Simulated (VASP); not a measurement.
# Cr in VASP: notebook

Cr is run at these levels: PBE; tasks: single point.

Everything below comes from runs of VASP 6.6.1. Logs are shortened: lines on timing, memory, paths and dates and some standing lists are left out, and cuts for length are marked.

## Step 1: The cell of the first run

The cell holds a slab with vacuum, 6 atoms: a = 2.467 Å, b = 2.467 Å, c = 26.071 Å, α = 90.00°, β = 90.00°, γ = 109.47°.

## Step 2: Single point, PBE, collinear spin, ferromagnetic start

The input, INCAR:

```
SYSTEM = Cr
PREC     = Accurate       ! precision mode
ENCUT    = 520            ! plane-wave cutoff, eV
EDIFF    = 1E-6           ! SCF threshold, eV
ISMEAR   = -1             ! smearing method
SIGMA    = 0.05           ! smearing width, eV
LREAL    = .FALSE.        ! projectors in reciprocal space
LASPH    = .TRUE.         ! aspherical terms in the spheres
NELM     = 150            ! most SCF steps
ALGO     = Normal         ! electronic algorithm
ISIF     = 2              ! what is computed and relaxed
LWAVE    = .FALSE.        ! write WAVECAR
LCHARG   = .TRUE.         ! write CHGCAR
ISPIN    = 2              ! spin polarisation
MAGMOM   = 2 2 2 2 2 2    ! initial moments
LORBIT   = 11             ! projections on sites
LMAXMIX  = 4              ! l up to which the mixer works
LDIPOL   = .TRUE.       
IDIPOL   = 3            
DIPOL    = 0.5 0.5 0.500
GGA      = PE             ! functional
LVHAR    = .TRUE.       
LVACPOTAV= .TRUE.       
NBANDS   = 49             ! bands
KPAR     = 4
```

The input, KPOINTS:

```
Automatic mesh
0
G
  14 14 1
  0 0 0
```

The input, POSCAR:

```
Cr
1.0
    2.4668230352      0.0000000000      0.0000000000
   -0.8222743450      2.3257430615      0.0000000000
    0.0000000000      0.0000000000     26.0708000000
Cr
6
Direct
    0.2500000000      0.2500000000      0.3068574254
    0.7500000000      0.7500000000      0.3841144552
    0.2500000000      0.2500000000      0.4613714851
    0.7500000000      0.7500000000      0.5386285149
    0.2500000000      0.2500000000      0.6158855448
    0.7500000000      0.7500000000      0.6931425746
```

Potentials or basis: VASP PAW PBE potentials, release 64 (Cr_pv).

Run with:

```bash
cat potpaw_PBE.64/Cr_pv/POTCAR > POTCAR
mpirun -np 4 vasp_std > vasp.out
```

OUTCAR:

```text
SYSTEM = Cr
   PREC = Accurate
   ENCUT = 520
   EDIFF = 1E-6
   ISMEAR = -1
   LREAL = .FALSE.
   LASPH = .TRUE.
   NELM = 150
   ISIF = 2
   ISPIN = 2
   LORBIT = 11
   GGA = PE

 ion  position               nearest neighbor table
   1  0.250  0.250  0.307-   2 2.47   2 2.47   2 2.85   2 2.85
   2  0.750  0.750  0.384-   1 2.47   1 2.47   3 2.47   3 2.47   1 2.85   1 2.85   3 2.85   3 2.85

   3  0.250  0.250  0.461-   4 2.47   4 2.47   2 2.47   2 2.47   4 2.85   4 2.85   2 2.85   2 2.85

   4  0.750  0.750  0.539-   3 2.47   3 2.47   5 2.47   5 2.47   3 2.85   3 2.85   5 2.85   5 2.85

   5  0.250  0.250  0.616-   6 2.47   6 2.47   4 2.47   4 2.47   6 2.85   6 2.85   4 2.85   4 2.85

   6  0.750  0.750  0.693-   5 2.47   5 2.47   5 2.85   5 2.85

  LATTYP: Found a base centered orthorhombic cell.
 ALAT       =     2.8484418868
 B/A-ratio  =     1.4142135623
 C/A-ratio  =     9.1526529366

  Lattice vectors:

 A1 = (   2.4668230352,   0.0000000000,   0.0000000000)
 A2 = (  -0.8222743450,   2.3257430615,   0.0000000000)
 A3 = (   0.0000000000,   0.0000000000,  26.0708000000)

Analysis of symmetry for initial positions (statically):
=====================================================================
 Subroutine PRICEL returns:
 Original cell was already a primitive cell.

 Routine SETGRP: Setting up the symmetry group for a
 base centered orthorhombic supercell.

 Subroutine GETGRP returns: Found  8 space group operations
 (whereof  4 operations were pure point group operations)
 out of a pool of  8 trial point group operations.

The static configuration has the point symmetry C_2h.
 The point group associated with its full space group is D_2h.

Analysis of symmetry for dynamics (positions and initial velocities):
=====================================================================
 Subroutine PRICEL returns:
 Original cell was already a primitive cell.

 Routine SETGRP: Setting up the symmetry group for a
 base centered orthorhombic supercell.

 Subroutine GETGRP returns: Found  8 space group operations
 (whereof  4 operations were pure point group operations)
 out of a pool of  8 trial point group operations.

The dynamic configuration has the point symmetry C_2h.
 The point group associated with its full space group is D_2h.

Analysis of structural, dynamic, and magnetic symmetry:
=====================================================================
 Subroutine PRICEL returns:
 Original cell was already a primitive cell.

 Routine SETGRP: Setting up the symmetry group for a
[... 159 lines left out ...]

 Free energy of the ion-electron system (eV)
  ---------------------------------------------------
  ext. energy  EPLUGINS =         0.00000000
  ---------------------------------------------------
  free energy    TOTEN  =       -54.74593895 eV

  energy without entropy =      -54.69599195  energy(sigma->0) =      -54.72096545

 E-fermi :   2.5702     XC(G=0):  -7.1532

 val. band max:        2.5698862326   @ k =  -0.2143   0.1429   0.0000
 cond. band min:       2.5719930283   @ k =  -0.2857   0.2857   0.0000
 fundamental gap:      0.0021067956
 Fermi energy:         2.5702366870

 spin component 1

 k-point     1 :       0.0000    0.0000    0.0000
  band No.  band energies     occupation
      1     -41.0497      1.00000
      2     -40.9035      1.00000
      3     -40.7033      1.00000
      4     -40.4948      1.00000
      5     -40.4758      1.00000
      6     -40.4244      1.00000
[... 1213 lines left out ...]
     47       4.0356      0.00000
     48       4.0972      0.00000

 [... further k-points ...]

 spin component 2

 k-point     1 :       0.0000    0.0000    0.0000
  band No.  band energies     occupation
      1     -41.0496      1.00000
      2     -40.9035      1.00000
      3     -40.7034      1.00000
      4     -40.4950      1.00000
      5     -40.4757      1.00000
      6     -40.4244      1.00000
[... 1213 lines left out ...]
     47       4.0356      0.00000
     48       4.0972      0.00000

 [... further k-points ...]

 [bands above 48 left out]

------------------------ aborting loop because EDIFF is reached ----------------------------------------

  FORCE on cell =-STRESS in cart. coord.  units (eV):
  Direction    XX          YY          ZZ          XY          YZ          ZX
  --------------------------------------------------------------------------------------
  -------------------------------------------------------------------------------------
  Total       -3.2623531     -3.2474531     -2.1234913      0.0210718      0.0000000     -0.0000000
  in kB      -34.9451947    -34.7855908    -22.7461016      0.2257139      0.0000000     -0.0000000
  external PRESSURE =     -30.8256290 kB  Pullay stress =       0.0000000 kB

 VOLUME and BASIS-vectors are now :
 -----------------------------------------------------------------------------
  energy-cutoff  :      520.00
  volume of cell :      149.57
      direct lattice vectors                 reciprocal lattice vectors
     2.466823035  0.000000000  0.000000000     0.405379707  0.143323370  0.000000000
    -0.822274345  2.325743061  0.000000000     0.000000000  0.429970110  0.000000000
     0.000000000  0.000000000 26.070800000     0.000000000  0.000000000  0.038357089

 POSITION                                       TOTAL-FORCE (eV/Angst)
 -----------------------------------------------------------------------------------
      0.41114      0.58144      8.00002        -0.000000     -0.000000      0.513741
      1.23341      1.74431     10.01417         0.000000      0.000000     -0.515251
      0.41114      0.58144     12.02832        -0.000000     -0.000000      0.024777
      1.23341      1.74431     14.04248        -0.000000     -0.000000     -0.024777
      0.41114      0.58144     16.05663         0.000000     -0.000000      0.515251
      1.23341      1.74431     18.07078        -0.000000     -0.000000     -0.513741
 -----------------------------------------------------------------------------------
    total drift:                                0.000000      0.000000     -0.000000

  FREE ENERGIE OF THE ION-ELECTRON SYSTEM (eV)
  ---------------------------------------------------
  free  energy   TOTEN  =       -54.7459389453 eV

  energy  without entropy=      -54.6959919491  energy(sigma->0) =      -54.72096545

 vacuum level on the upper side and lower side of the slab         7.475         7.475

 total charge

# of ion       s       p       d       tot
------------------------------------------
    1        0.428   6.288   4.169  10.885
    2        0.439   6.400   4.215  11.054
    3        0.440   6.406   4.211  11.056
    4        0.440   6.406   4.211  11.056
    5        0.439   6.400   4.215  11.054
    6        0.428   6.288   4.169  10.885
--------------------------------------------------
tot          2.613  38.188  25.189  65.990

 magnetization (x)

# of ion       s       p       d       tot
------------------------------------------
    1       -0.000  -0.000  -0.000  -0.000
    2        0.000   0.000   0.000   0.000
    3       -0.000   0.000  -0.000  -0.000
    4       -0.000   0.000  -0.000  -0.000
    5        0.000   0.000   0.000   0.000
    6       -0.000  -0.000  -0.000  -0.000
--------------------------------------------------
tot         -0.000  -0.000  -0.000  -0.000
```

Run time: 12 min. Hardware: 4 MPI ranks of Intel Xeon 6975P-C (Granite Rapids), shared host; peak memory 0.68 GiB.

Results:

| Quantity | Value |
| --- | --- |
| Free energy | -54.7459 eV |
| Largest force | 0.515 eV/Å |
| Band gap on the k mesh | zero (filled and empty bands overlap) |
| Net moment | 0.00 μB per cell |
| Valence electrons inside the program's atomic spheres | Cr 10.88, 11.05, 11.06 (each value once) |

Forces on the atoms (eV/Å):
```
Cr   0.000  0.000  0.514
Cr   0.000  0.000 -0.515
Cr   0.000  0.000  0.025
Cr   0.000  0.000 -0.025
Cr   0.000  0.000  0.515
Cr   0.000  0.000 -0.514
```

Caveat: the moments typed at the start vanished in this run.

## Step 3: Single point, PBE, collinear spin, ferromagnetic start

The input, INCAR:

```
  PREC = Accurate
  ENCUT = 520
  EDIFF = 1E-7
  ISMEAR = -1
  SIGMA = 0.05
  LREAL = False
  LASPH = True
  NELM = 150
  ALGO = Normal
  ISIF = 2
  LWAVE = False
  LCHARG = False
  ISPIN = 2
  MAGMOM = 2 2 2 2 2 2
  LORBIT = 11
  LMAXMIX = 4
  LDIPOL = True
  IDIPOL = 3
  DIPOL = 0.5 0.5 0.500
  GGA = PE
  NBANDS = 49
  KPAR = 4
```

The input, KPOINTS:

```
Automatic mesh
0
Gamma
  14 14 1
```

POSCAR is that of step 2.

Potentials or basis: VASP PAW PBE potentials, release 64 (Cr_pv).

Run with:

```bash
cat potpaw_PBE.64/Cr_pv/POTCAR > POTCAR
mpirun -np 4 vasp_std > vasp.out
```

It took 13 min on 4 MPI ranks of Intel Xeon 6975P-C (Granite Rapids), shared host; peak memory 0.67 GiB.

It converged, with:

- Free energy: -54.7459 eV
- Largest force: 0.515 eV/Å
- Band gap on the k mesh: zero (filled and empty bands overlap)
- Net moment: 0.00 μB per cell
- Valence electrons inside the program's atomic spheres: Cr 10.88, 11.05, 11.06 (each value once)

Forces on the atoms (eV/Å):
```
Cr   0.000  0.000  0.513
Cr   0.000  0.000 -0.515
Cr   0.000  0.000  0.025
Cr   0.000  0.000 -0.025
Cr   0.000  0.000  0.515
Cr   0.000  0.000 -0.513
```

Levels at points of the mesh, in eV from the Fermi level:
Spin up:
```
           k point  band 32  band 33  band 34  band 35  band 36  band 37  band 38  band 39  band 40  band 41
(0.00, 0.00, 0.00)    -1.00    -0.98    -0.94    -0.77    -0.64    -0.27     0.22     0.48     0.80     0.81
(0.50, 0.00, 0.00)    -1.27    -0.32    -0.32     0.90     0.90     0.96     0.96     1.09     1.09     1.19
(0.50, 0.50, 0.00)    -0.81     0.26     0.41     0.56     0.64     0.84     0.96     1.31     1.54     1.93
```
Spin down:
| k point | band 32 | band 33 | band 34 | band 35 | band 36 | band 37 | band 38 | band 39 | band 40 | band 41 |
| --- | --- | --- | --- | --- | --- | --- | --- | --- | --- | --- |
| (0.00, 0.00, 0.00) | -1.00 | -0.98 | -0.94 | -0.77 | -0.64 | -0.27 | 0.22 | 0.48 | 0.80 | 0.81 |
| (0.50, 0.00, 0.00) | -1.27 | -0.32 | -0.32 | 0.90 | 0.90 | 0.96 | 0.96 | 1.09 | 1.09 | 1.19 |
| (0.50, 0.50, 0.00) | -0.81 | 0.26 | 0.41 | 0.56 | 0.64 | 0.84 | 0.96 | 1.31 | 1.54 | 1.93 |

Caveat: the moments typed at the start vanished in this run.
